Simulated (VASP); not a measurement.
# Al2O3 (P1) in VASP: single point with LDA

Aim: the single point of Al2O3 with LDA.

Everything below comes from runs of VASP 6.6.1. Logs are shortened: lines on timing, memory, paths and dates and some standing lists are left out, and cuts for length are marked.

### 1 The cell of the first run

The typed cell holds 5 atoms: a = 2.963 Å, b = 2.963 Å, c = 7.354 Å, α = 89.98°, β = 89.95°, γ = 120.00°.

### 2 Single point, LDA (all atoms moved at random, sigma 0.05 Å a component, then relaxed in part)

INCAR

```
PREC = Accurate
ENCUT = 600
EDIFF = 1E-6
ISMEAR = 0
SIGMA = 0.05
LREAL = False
LASPH = True
NELM = 120
ALGO = Normal
ISIF = 2
LWAVE = False
LCHARG = False
GGA = CA
NBANDS = 20
GGA_COMPAT = False
```

KPOINTS

```
regular mesh
0
Gamma
  12 12 4
```

POSCAR

```
Al2O3
1.0
    2.9629330055     -0.0000020460      0.0012514395
   -1.4814682747      2.5659034019      0.0004562784
    0.0031067434      0.0031016401      7.3535260661
Al O
2 3
Direct
    0.0009751973      0.0007175900      0.2744257538
   -0.0012876648     -0.0011360928      0.7255704192
    0.3345697315      0.6675867076      0.1951968811
    0.6651468517      0.3320328159      0.8048075411
    0.0005958842      0.0007989792      0.4999994048
```

Potentials or basis: VASP PAW LDA potentials, release 64 (Al, O).

The run is started by

```console
> cat potpaw_LDA.64/Al/POTCAR potpaw_LDA.64/O/POTCAR > POTCAR
> mpirun -np 1 vasp_std > vasp.out
```

OUTCAR:

```text
PREC = Accurate
   ENCUT = 600
   EDIFF = 1E-6
   ISMEAR = 0
   LREAL = False
   LASPH = True
   NELM = 120
   ISIF = 2
   GGA = CA

 ion  position               nearest neighbor table
   1  0.001  0.001  0.274-   5 1.66   3 1.81   3 1.81   3 1.81   2 3.32
   2  0.999  0.999  0.726-   5 1.66   4 1.81   4 1.81   4 1.81   1 3.32
   3  0.335  0.668  0.195-   1 1.81   1 1.81   1 1.81
   4  0.665  0.332  0.805-   2 1.81   2 1.81   2 1.81
   5  0.001  0.001  0.500-   2 1.66   1 1.66

  LATTYP: Found a triclinic cell.
 ALAT       =     5.1319171992
 B/A-ratio  =     0.5773420707
 C/A-ratio  =     1.7463953545
 COS(alpha) =     0.0002671638
 COS(beta)  =     0.2860616114
 COS(gamma) =     0.8660257046

  Lattice vectors:

 A1 = (   4.4444012802,  -2.5659054479,   0.0007951611)
 A2 = (   1.4814682747,  -2.5659034019,  -0.0004562784)
 A3 = (   4.4412909929,   2.5627976698,  -7.3505669087)

Analysis of symmetry for initial positions (statically):
=====================================================================
 Subroutine PRICEL returns:
 Original cell was already a primitive cell.

 Routine SETGRP: Setting up the symmetry group for a
 triclinic supercell.

 Subroutine GETGRP returns: Found  1 space group operations
 (whereof  1 operations were pure point group operations)
 out of a pool of  2 trial point group operations.

The static configuration has the point symmetry C_1 .

Analysis of symmetry for dynamics (positions and initial velocities):
=====================================================================
 Subroutine PRICEL returns:
 Original cell was already a primitive cell.

 Routine SETGRP: Setting up the symmetry group for a
 triclinic supercell.

 Subroutine GETGRP returns: Found  1 space group operations
 (whereof  1 operations were pure point group operations)
 out of a pool of  2 trial point group operations.

The dynamic configuration has the point symmetry C_1 .

 Subroutine INISYM returns: Found  1 space group operations
 (whereof  1 operations are pure point group operations),
 and found     1 'primitive' translations

----------------------------------------------------------------------------------------

                                     Primitive cell

  volume of cell :      55.9059
[... 92 lines left out ...]
   LASPH  =      T    aspherical Exc in radial PAW
   ENCUT  =  600.0 eV  44.10 Ry    6.64 a.u.   5.92  5.92 14.69*2*pi/ulx,y,z
   NELM   =    120;   NELMIN=  2; NELMDL= -5     # of ELM steps
   EDIFF  = 0.1E-05   stopping-criterion for ELM
   LREAL  =      F    real-space projection
   EDIFFG = 0.1E-04   stopping-criterion for IOM
   NSW    =      0    number of steps for IOM
   IBRION =     -1    ionic relax: 0-MD 1-quasi-New 2-CG
   NFREE  =      0    steps in history (QN), initial steepest desc. (CG)
   ISIF   =      2    stress and relaxation
   ISYM   =      2    0-nonsym 1-usesym 2-fastsym
   POTIM  = 0.5000    time-step for ionic-motion
   TEBEG  =    0.0;   TEEND  =   0.0 temperature during run
   PSTRESS=    0.0 pullay stress
   NELECT =      24.0000    total number of electrons
   NUPDOWN=      -1.0000    fix difference up-down
   EMIN   =  10.00;   EMAX   =-10.00  energy-range for DOS
   EFERMI =   0.00;   METHOD = LEGACY
   ISMEAR =     0;   SIGMA  =   0.05  broadening in eV -4-tet -1-fermi 0-gaus
   EFERMI_NEDOS =   21; number of points for ismear=-14 and -15
   IALGO  =     38    algorithm
   IMIX   =      4    mixing-type and parameters
     AMIX     =   0.40;   BMIX     =  1.00
     AMIX_MAG =   1.60;   BMIX_MAG =  1.00
  volume/ion in A,a.u.               =      11.18        75.45
  Fermi-wavevector in a.u.,A,eV,Ry     =   1.234979  2.333771 20.751227  1.525172
  Thomas-Fermi vector in A             =   2.369647
   LORBIT       =      0    0 simple, 1 ext, 2 COOP (PROOUT), +10 PAW based schemes
   GGA     = CA    functional components
   LHFCALC =     F    Hartree Fock is set to
   AEXX    =    0.0000 exact exchange contribution
   IVDW    =     0    specifies the selected vdW correction
   LEPSILON=     F    determine dielectric tensor
   LRPA    =     F    only Hartree local field effects (RPA)
 non-spin polarized calculation
 Gauss-broadening in eV      SIGMA  =   0.05
  energy-cutoff  :      600.00
  volume of cell :       55.91
 maximum number of plane-waves:      1885
   NGX = 11   NGY = 11   NGZ = 29

 number of electron      24.0000004 magnetization

 Free energy of the ion-electron system (eV)
  ---------------------------------------------------
  ext. energy  EPLUGINS =         0.00000000
  ---------------------------------------------------
  free energy    TOTEN  =       -39.76079151 eV

  energy without entropy =      -39.76079151  energy(sigma->0) =      -39.76079151

 E-fermi :   4.4415     XC(G=0): -10.5595

 val. band max:        4.1313964319   @ k =   0.0000   0.0000   0.0000
 cond. band min:       6.6247142516   @ k =   0.0000   0.0000   0.0000
 fundamental gap:      2.4933178197
 Fermi energy:         4.4415049476

 k-point     1 :       0.0000    0.0000    0.0000
  band No.  band energies     occupation
      1     -15.5603      2.00000
      2     -15.3033      2.00000
      3     -12.6020      2.00000
      4      -1.9058      2.00000
      5      -0.7308      2.00000
      6       0.2483      2.00000
[... 541 lines left out ...]
     19      15.2515      0.00000
     20      16.9426      0.00000

 [... further k-points ...]

------------------------ aborting loop because EDIFF is reached ----------------------------------------

  FORCE on cell =-STRESS in cart. coord.  units (eV):
  Direction    XX          YY          ZZ          XY          YZ          ZX
  --------------------------------------------------------------------------------------
  -------------------------------------------------------------------------------------
  Total        0.1357134      0.1368471      0.4678684     -0.0006524      0.0006964      0.0003463
  in kB        3.8893408      3.9218304     13.4083964     -0.0186982      0.0199568      0.0099243
  external PRESSURE =       7.0731892 kB  Pullay stress =       0.0000000 kB

 VOLUME and BASIS-vectors are now :
 -----------------------------------------------------------------------------
  energy-cutoff  :      600.00
  volume of cell :       55.91
      direct lattice vectors                 reciprocal lattice vectors
     2.962933006 -0.000002046  0.001251439     0.337503642  0.194863548 -0.000224781
    -1.481468275  2.565903402  0.000456278     0.000000339  0.389726510 -0.000164383
     0.003106743  0.003101640  7.353526066    -0.000057437 -0.000057344  0.135989231

 POSITION                                       TOTAL-FORCE (eV/Angst)
 -----------------------------------------------------------------------------------
      0.00268      0.00269      2.01800         0.000009     -0.000136     -0.143122
      1.48159      2.56524      5.33721        -0.000183     -0.000571      0.143980
      0.00291      1.71357      1.43611        -0.000039      0.000215     -0.031656
      1.48139      0.85446      5.91916         0.000386      0.001076      0.031119
      0.00214      0.00360      3.67676        -0.000173     -0.000584     -0.000321
 -----------------------------------------------------------------------------------
    total drift:                                0.000002     -0.000004      0.000002

  FREE ENERGIE OF THE ION-ELECTRON SYSTEM (eV)
  ---------------------------------------------------
  free  energy   TOTEN  =       -39.7607915092 eV

  energy  without entropy=      -39.7607915092  energy(sigma->0) =      -39.76079151
```

stdout:

```text
POSCAR found type information on POSCAR AlO
 POSCAR found :  2 types and       5 ions
 scaLAPACK will be used
 LDA part: xc-table for (Slater(with rela. corr.)+CA(PZ))
 , standard interpolation
 POSCAR, INCAR and KPOINTS ok, starting setup
 FFT: planning ... GRIDC
 FFT: planning ... GRID_SOFT
 FFT: planning ... GRID
 WAVECAR not read
 entering main loop
```

Run time: 7 min. Hardware: 1 thread of Intel Xeon 8259CL, shared host; peak memory 0.39 GiB.

Results:

```
Free energy            : -39.7608 eV
Pressure               : 0.7 GPa
Largest force          : 0.144 eV/Å
Band gap on the k mesh : 2.49 eV, direct
```

Forces in eV/Å, atoms in the order of the input:
```
Al   0.000  0.000 -0.143
Al   0.000 -0.001  0.144
O    0.000  0.000 -0.032
O    0.000  0.001  0.031
O    0.000 -0.001  0.000
```

Stress tensor (GPa, compression positive):
```
0.39 0.00 0.00
0.00 0.39 0.00
0.00 0.00 1.34
```

Levels at points of the mesh, in eV from the valence-band top:
```tsv
k point	band 8	band 9	band 10	band 11	band 12	band 13	band 14	band 15	band 16	band 17
(0.00, 0.00, 0.00)	-3.86	-3.86	-2.39	0.00	0.00	2.49	4.61	7.49	10.67	10.88
(0.50, 0.00, 0.00)	-4.46	-3.71	-3.24	-1.93	-0.54	4.41	6.25	8.24	9.14	9.80
(0.00, 0.50, 0.00)	-4.46	-3.71	-3.25	-1.92	-0.54	4.41	6.26	8.24	9.16	9.79
(0.50, 0.50, 0.00)	-4.46	-3.71	-3.25	-1.92	-0.54	4.41	6.25	8.24	9.16	9.79
(0.00, 0.00, 0.50)	-3.85	-3.75	-3.33	0.00	0.00	3.44	3.66	8.25	8.93	12.08
(0.50, 0.00, 0.50)	-4.50	-3.60	-3.56	-1.82	-0.53	4.99	5.47	8.31	8.64	10.61
(0.00, 0.50, 0.50)	-4.50	-3.60	-3.55	-1.83	-0.53	5.00	5.47	8.31	8.66	10.62
(0.50, 0.50, 0.50)	-4.50	-3.59	-3.55	-1.83	-0.53	5.00	5.47	8.31	8.66	10.62
```

Caveat: the cell differs from its parent crystal (all atoms moved at random, sigma 0.05 Å a component, then relaxed in part). A k mesh can miss the band edges.
